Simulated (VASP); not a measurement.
Set up this calculation in VASP 6.6.1, as the native input.

```
Task                   : single point
Functional             : LDA
Potentials or basis    : VASP PAW LDA potentials, release 64 (Fe, Al)
Cutoff                 : 600 eV
k mesh                 : 6 × 6 × 6
Occupations            : gaussian, width 0.1 eV
Spin                   : no spin polarisation
Dipole correction      : no
Further INCAR settings : ALGO = Normal; EDIFF = 1e-06; NBANDS = 12
```

The structure of AlFe lies in POSCAR:

```
AlFe
1.0
    2.8400000000      0.0000000000      0.0000000000
    0.0000000000      2.8400000000      0.0000000000
    0.0000000000      0.0000000000      2.8400000000
Fe Al
1 1
Direct
    0.0000000000      0.0000000000      0.0000000000
    0.5000000000      0.5000000000      0.5000000000
```

These files were run (other wordings do the same):

INCAR

```
SYSTEM = AlFe
  PREC = Accurate
  ENCUT = 600
  EDIFF = 1E-6
  ISMEAR = 0
  SIGMA = 0.1
  LREAL = .False.
  LASPH = .True.
  NELM = 120
  ALGO = Normal
  ISIF = 2
  LWAVE = .False.
  LCHARG = .False.
  GGA = CA
  NBANDS = 12
  GGA_COMPAT = .False.
```

KPOINTS

```
regular mesh
0
Gamma
  6 6 6
  0 0 0
```

Potentials or basis: VASP PAW LDA potentials, release 64 (Fe, Al).

Run with:

```sh
$ cat potpaw_LDA.64/Fe/POTCAR potpaw_LDA.64/Al/POTCAR > POTCAR
$ mpirun -np 1 vasp_std > vasp.out
```

Results of the run:

```yaml
Pressure: -5.7 GPa
Band_gap_on_the_k_mesh: zero (an odd number of electrons rules out a gap without spin polarisation)
```

Caveat: the k points lie up to 0.37 Å⁻¹ apart, too coarse for converged energies and pressures of a metal; the run has no spin polarisation.

Wall time 4.1 s on 1 thread of Intel Xeon 8481C (shared host), peak memory 0.13 GiB.
